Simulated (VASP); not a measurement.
# Si3B5 (Im-3m) in VASP: single point with PBE

Aim: the single point of Si3B5 with PBE.

Everything below comes from runs of VASP 6.6.1. Logs are shortened: lines on timing, memory, paths and dates and some standing lists are left out, and cuts for length are marked.

## Step 1: The cell of the first run

It takes space group Im-3m (No. 229, cubic). Conventional cell: a = 5.268 Å, b = 5.268 Å, c = 5.268 Å, α = 90.00°, β = 90.00°, γ = 90.00°. Si (site symmetry 4/mmm) has 10 B at 2.28 to 2.63 Å and 4 Si at 2.63 Å within 3.0 Å. B (site symmetry m-3m) has 8 B at 2.28 Å and 6 Si at 2.63 Å within 3.0 Å. B (site symmetry -3m) has 6 Si at 2.28 Å and 8 B at 2.28 to 2.63 Å within 3.0 Å.

The cell was generated, and may not be a known phase.

## Step 2: Single point, PBE

INCAR

```
SYSTEM = Si3B5
PREC = Accurate ; ENCUT = 500
EDIFF = 1E-6 ; ISMEAR = 0
SIGMA = 0.2 ; LREAL = .False.
LASPH = .True. ; NELM = 120
ALGO = Normal ; ISIF = 2
LWAVE = .False. ; LCHARG = .True.
GGA = PE ; LELF = .True.
LVHAR = .True. ; NBANDS = 24
GGA_COMPAT = .False.
```

KPOINTS

```
Automatic mesh
0
Gamma
  4 4 4
  0 0 0
```

POSCAR

```
Si3B5
1.0
   -2.6338156802      2.6338156802      2.6338156802
    2.6338156802     -2.6338156802      2.6338156802
    2.6338156802      2.6338156802     -2.6338156802
Si B
3 5
Direct
    0.0000000000      0.5000000000      0.5000000000
    0.5000000000      0.5000000000      0.0000000000
    0.5000000000      0.0000000000      0.5000000000
    0.0000000000      0.0000000000      0.0000000000
    0.0000000000      0.0000000000      0.5000000000
    0.0000000000      0.5000000000      0.0000000000
    0.5000000000      0.0000000000      0.0000000000
    0.5000000000      0.5000000000      0.5000000000
```

Potentials or basis: VASP PAW PBE potentials, release 64 (Si, B).

The run is started by

```sh
> cat potpaw_PBE.64/Si/POTCAR potpaw_PBE.64/B/POTCAR > POTCAR
> mpirun -np 1 vasp_std > vasp.out
```

OUTCAR:

```text
SYSTEM = Si3B5
   PREC = Accurate
   ENCUT = 500
   EDIFF = 1E-6
   ISMEAR = 0
   LREAL = .False.
   LASPH = .True.
   NELM = 120
   ISIF = 2
   GGA = PE

 ion  position               nearest neighbor table
   1  0.000  0.500  0.500-   5 2.28   6 2.28   7 2.28   8 2.28   6 2.28   5 2.28   8 2.28   7 2.28
                             4 2.63   4 2.63   2 2.63   2 2.63   3 2.63   3 2.63
   2  0.500  0.500  0.000-   5 2.28   6 2.28   7 2.28   8 2.28   8 2.28   7 2.28   6 2.28   5 2.28
                             4 2.63   3 2.63   1 2.63   1 2.63   4 2.63   3 2.63
   3  0.500  0.000  0.500-   5 2.28   6 2.28   7 2.28   8 2.28   7 2.28   8 2.28   5 2.28   6 2.28
                             4 2.63   2 2.63   1 2.63   4 2.63   1 2.63   2 2.63
   4  0.000  0.000  0.000-   1 2.63   2 2.63   3 2.63   1 2.63   3 2.63   2 2.63
   5  0.000  0.000  0.500-   1 2.28   2 2.28   3 2.28   1 2.28   3 2.28   2 2.28
   6  0.000  0.500  0.000-   1 2.28   2 2.28   3 2.28   1 2.28   2 2.28   3 2.28
   7  0.500  0.000  0.000-   1 2.28   2 2.28   3 2.28   3 2.28   2 2.28   1 2.28
   8  0.500  0.500  0.500-   1 2.28   2 2.28   3 2.28   2 2.28   3 2.28   1 2.28

  LATTYP: Found a body centered cubic cell.
 ALAT       =     5.2676313604

  Lattice vectors:

 A1 = (  -2.6338156802,   2.6338156802,   2.6338156802)
 A2 = (   2.6338156802,  -2.6338156802,   2.6338156802)
 A3 = (   2.6338156802,   2.6338156802,  -2.6338156802)

Analysis of symmetry for initial positions (statically):
=====================================================================
 Subroutine PRICEL returns:
 Original cell was already a primitive cell.

 Routine SETGRP: Setting up the symmetry group for a
 body centered cubic supercell.

 Subroutine GETGRP returns: Found 48 space group operations
 (whereof 48 operations were pure point group operations)
 out of a pool of 48 trial point group operations.

The static configuration has the point symmetry O_h .

Analysis of symmetry for dynamics (positions and initial velocities):
=====================================================================
 Subroutine PRICEL returns:
 Original cell was already a primitive cell.

 Routine SETGRP: Setting up the symmetry group for a
 body centered cubic supercell.

 Subroutine GETGRP returns: Found 48 space group operations
 (whereof 48 operations were pure point group operations)
 out of a pool of 48 trial point group operations.

The dynamic configuration has the point symmetry O_h .

 Subroutine INISYM returns: Found 48 space group operations
 (whereof 48 operations are pure point group operations),
 and found     1 'primitive' translations

----------------------------------------------------------------------------------------

                                     Primitive cell

  volume of cell :      73.0830

  direct lattice vectors                    reciprocal lattice vectors
    -2.633815680  2.633815680  2.633815680     0.000000000  0.189838645  0.189838645
     2.633815680 -2.633815680  2.633815680     0.189838645  0.000000000  0.189838645
     2.633815680  2.633815680 -2.633815680     0.189838645  0.189838645  0.000000000

  length of vectors
     4.561902576  4.561902576  4.561902576     0.268472386  0.268472386  0.268472386

  position of ions in fractional coordinates (direct lattice)
     0.000000000  0.500000000  0.500000000
     0.500000000  0.500000000  0.000000000
     0.500000000  0.000000000  0.500000000
     0.000000000  0.000000000  0.000000000
     0.000000000  0.000000000  0.500000000
     0.000000000  0.500000000  0.000000000
     0.500000000  0.000000000  0.000000000
     0.500000000  0.500000000  0.500000000

  ion indices of the primitive-cell ions
   primitive index   ion index
                 1           1
                 2           2
                 3           3
                 4           4
                 5           5
                 6           6
                 7           7
                 8           8

----------------------------------------------------------------------------------------

 KPOINTS: Automatic mesh

Automatic generation of k-mesh.
 Grid dimensions read from file:
 generate k-points for:    4    4    4

 Generating k-lattice:

  Cartesian coordinates                     Fractional coordinates (reciprocal lattice)
     0.000000000  0.047459661  0.047459661     0.250000000  0.000000000  0.000000000
     0.047459661  0.000000000  0.047459661     0.000000000  0.250000000  0.000000000
     0.047459661  0.047459661  0.000000000     0.000000000  0.000000000  0.250000000

  Length of vectors
     0.067118097  0.067118097  0.067118097

  Shift w.r.t. Gamma in fractional coordinates (k-lattice)
     0.000000000  0.000000000  0.000000000

 Subroutine IBZKPT returns following result:
 ===========================================

 Found      8 irreducible k-points:

 Following reciprocal coordinates:
            Coordinates               Weight
  0.000000  0.000000  0.000000      1.000000
  0.250000  0.000000  0.000000     12.000000
  0.500000  0.000000  0.000000      6.000000
  0.250000  0.250000  0.000000     24.000000
  0.250000  0.250000  0.250000      2.000000
 -0.250000  0.250000  0.250000      6.000000
  0.500000  0.500000  0.250000     12.000000
  0.500000  0.500000  0.500000      1.000000
   k-points           NKPTS =      8   k-points in BZ     NKDIM =      8   number of bands    NBANDS=     24
   number of dos      NEDOS =    301   number of ions     NIONS =      8
   total plane-waves  NPLWV =  46656
   dimension x,y,z NGX =    36 NGY =   36 NGZ =   36
   dimension x,y,z NGXF=    72 NGYF=   72 NGZF=   72
   ions per type =               3   5
   NGX,Y,Z   is equivalent  to a cutoff of  13.12, 13.12, 13.12 a.u.
   NGXF,Y,Z  is equivalent  to a cutoff of  26.24, 26.24, 26.24 a.u.
 SYSTEM =  Si3B5
   PREC   = accura    normal or accurate (medium, high low for compatibility)
   ISTART =      0    job   : 0-new  1-cont  2-samecut
   ICHARG =      2    charge: 1-file 2-atom 10-const
   ISPIN  =      1    spin polarized calculation?
   LNONCOLLINEAR =      F non collinear calculations
   LSORBIT =      F    spin-orbit coupling
   LASPH  =      T    aspherical Exc in radial PAW
   ENCUT  =  500.0 eV  36.75 Ry    6.06 a.u.   8.32  8.32  8.32*2*pi/ulx,y,z
   NELM   =    120;   NELMIN=  2; NELMDL= -5     # of ELM steps
   EDIFF  = 0.1E-05   stopping-criterion for ELM
   LREAL  =      F    real-space projection
   EDIFFG = 0.1E-04   stopping-criterion for IOM
   NSW    =      0    number of steps for IOM
   IBRION =     -1    ionic relax: 0-MD 1-quasi-New 2-CG
   NFREE  =      0    steps in history (QN), initial steepest desc. (CG)
   ISIF   =      2    stress and relaxation
   ISYM   =      2    0-nonsym 1-usesym 2-fastsym
   POTIM  = 0.5000    time-step for ionic-motion
   TEBEG  =    0.0;   TEEND  =   0.0 temperature during run
   PSTRESS=    0.0 pullay stress
   NELECT =      27.0000    total number of electrons
   NUPDOWN=      -1.0000    fix difference up-down
   EMIN   =  10.00;   EMAX   =-10.00  energy-range for DOS
   EFERMI =   0.00;   METHOD = LEGACY
   ISMEAR =     0;   SIGMA  =   0.20  broadening in eV -4-tet -1-fermi 0-gaus
   EFERMI_NEDOS =   21; number of points for ismear=-14 and -15
   IALGO  =     38    algorithm
   IMIX   =      4    mixing-type and parameters
     AMIX     =   0.40;   BMIX     =  1.00
     AMIX_MAG =   1.60;   BMIX_MAG =  1.00
  volume/ion in A,a.u.               =       9.14        61.65
  Fermi-wavevector in a.u.,A,eV,Ry     =   1.174692  2.219846 18.774700  1.379901
  Thomas-Fermi vector in A             =   2.311085
   LORBIT       =      0    0 simple, 1 ext, 2 COOP (PROOUT), +10 PAW based schemes
   GGA     = PE    functional components
   LHFCALC =     F    Hartree Fock is set to
   AEXX    =    0.0000 exact exchange contribution
   IVDW    =     0    specifies the selected vdW correction
   LEPSILON=     F    determine dielectric tensor
   LRPA    =     F    only Hartree local field effects (RPA)
 non-spin polarized calculation
 Gauss-broadening in eV      SIGMA  =   0.20
  energy-cutoff  :      500.00
  volume of cell :       73.08
 maximum number of plane-waves:      1878
 NGX is ok and might be reduce to    36

 number of electron      27.0000000 magnetization

 Free energy of the ion-electron system (eV)
  ---------------------------------------------------
  ext. energy  EPLUGINS =         0.00000000
  ---------------------------------------------------
  free energy    TOTEN  =       -38.33246774 eV

  energy without entropy =      -38.24387715  energy(sigma->0) =      -38.28817245

 E-fermi :   9.8442     XC(G=0): -12.0145

 val. band max:        9.6999062311   @ k =  -0.2500   0.2500   0.2500
 cond. band min:       9.8543988896   @ k =   0.2500   0.2500   0.0000
 fundamental gap:      0.1544926585
 Fermi energy:         9.8442485184

 k-point     1 :       0.0000    0.0000    0.0000
  band No.  band energies     occupation
      1      -6.1588      2.00000
      2       2.2554      2.00000
      3       2.2554      2.00000
      4       2.2554      2.00000
      5       2.9533      2.00000
      6       2.9533      2.00000
[... 16 lines left out ...]
     23      18.1660      0.00000
     24      18.1660      0.00000

 k-point     2 :       0.2500    0.0000    0.0000
  band No.  band energies     occupation
      1      -5.5593      2.00000
      2      -0.8013      2.00000
      3       1.3341      2.00000
      4       1.3855      2.00000
      5       1.6708      2.00000
      6       1.7657      2.00000
[... 16 lines left out ...]
     23      17.5239      0.00000
     24      17.9518      0.00000

 k-point     3 :       0.5000    0.0000    0.0000
  band No.  band energies     occupation
      1      -3.9572      2.00000
      2      -3.5487      2.00000
      3       0.8130      2.00000
      4       0.8455      2.00000
      5       1.1315      2.00000
      6       1.2298      2.00000
[... 16 lines left out ...]
     23      17.3445      0.00000
     24      17.3613      0.00000

 k-point     4 :       0.2500    0.2500    0.0000
  band No.  band energies     occupation
      1      -4.3734      2.00000
      2      -2.1479      2.00000
      3      -1.7411      2.00000
      4       0.4555      2.00000
      5       2.5363      2.00000
      6       2.8485      2.00000
[... 16 lines left out ...]
     23      16.1362      0.00000
     24      17.3971      0.00000

 k-point     5 :       0.2500    0.2500    0.2500
  band No.  band energies     occupation
      1      -2.7404      2.00000
      2      -2.7404      2.00000
      3      -2.7404      2.00000
      4      -1.9083      2.00000
      5       5.8789      2.00000
      6       5.8789      2.00000
[... 16 lines left out ...]
     23      15.7162      0.00000
     24      16.0990      0.00000

 k-point     6 :      -0.2500    0.2500    0.2500
  band No.  band energies     occupation
      1      -4.9628      2.00000
      2      -0.6252      2.00000
      3      -0.0870      2.00000
      4      -0.0870      2.00000
      5       0.0999      2.00000
      6       3.8377      2.00000
[... 16 lines left out ...]
     23      16.6564      0.00000
     24      16.6850      0.00000

 k-point     7 :       0.5000    0.5000    0.2500
  band No.  band energies     occupation
      1      -3.3621      2.00000
      2      -2.9879      2.00000
      3      -0.8541      2.00000
      4      -0.6312      2.00000
      5       1.4371      2.00000
      6       1.7884      2.00000
[... 16 lines left out ...]
     23      14.7470      0.00000
     24      15.3651      0.00000

 k-point     8 :       0.5000    0.5000    0.5000
  band No.  band energies     occupation
      1      -1.8886      2.00000
      2      -1.8886      2.00000
      3      -1.1828      2.00000
      4      -1.1828      2.00000
      5      -1.1828      2.00000
      6      -0.7232      2.00000
[... 16 lines left out ...]
     23      15.6350      0.00000
     24      17.3060      0.00000

------------------------ aborting loop because EDIFF is reached ----------------------------------------

  FORCE on cell =-STRESS in cart. coord.  units (eV):
  Direction    XX          YY          ZZ          XY          YZ          ZX
  --------------------------------------------------------------------------------------
  -------------------------------------------------------------------------------------
  Total       -0.1381808     -0.1381808     -0.1381808     -0.0000000     -0.0000000      0.0000000
  in kB       -3.0292981     -3.0292981     -3.0292981     -0.0000000     -0.0000000      0.0000000
  external PRESSURE =      -3.0292981 kB  Pullay stress =       0.0000000 kB

 VOLUME and BASIS-vectors are now :
 -----------------------------------------------------------------------------
  energy-cutoff  :      500.00
  volume of cell :       73.08
      direct lattice vectors                 reciprocal lattice vectors
    -2.633815680  2.633815680  2.633815680     0.000000000  0.189838645  0.189838645
     2.633815680 -2.633815680  2.633815680     0.189838645  0.000000000  0.189838645
     2.633815680  2.633815680 -2.633815680     0.189838645  0.189838645  0.000000000

 POSITION                                       TOTAL-FORCE (eV/Angst)
 -----------------------------------------------------------------------------------
      2.63382      0.00000      0.00000         0.000000     -0.000000     -0.000000
      0.00000      0.00000      2.63382         0.000000      0.000000     -0.000000
      0.00000      2.63382      0.00000        -0.000000      0.000000      0.000000
      0.00000      0.00000      0.00000         0.000000     -0.000000      0.000000
      1.31691      1.31691     -1.31691         0.000000     -0.000000      0.000000
      1.31691     -1.31691      1.31691        -0.000000      0.000000     -0.000000
     -1.31691      1.31691      1.31691         0.000000      0.000000      0.000000
      1.31691      1.31691      1.31691         0.000000     -0.000000      0.000000
 -----------------------------------------------------------------------------------
    total drift:                               -0.000000     -0.000000      0.000000

  FREE ENERGIE OF THE ION-ELECTRON SYSTEM (eV)
  ---------------------------------------------------
  free  energy   TOTEN  =       -38.3324677381 eV

  energy  without entropy=      -38.2438771544  energy(sigma->0) =      -38.28817245
```

Run time: 16 s. Hardware: 1 thread of Intel Xeon 8481C, shared host; peak memory 0.19 GiB.

What came out:

```
Free energy            : -38.3325 eV
Pressure               : -0.3 GPa
Band gap on the k mesh : zero (an odd number of electrons rules out a gap without spin polarisation)
```

Caveat: the k points lie up to 0.42 Å⁻¹ apart, too coarse for converged energies and pressures of a metal; an odd number of electrons without spin polarisation forces a metal; a magnetic or distorted state may lie lower.

The gap in the log of VASP goes by the Fermi energy; the results here count the filled bands.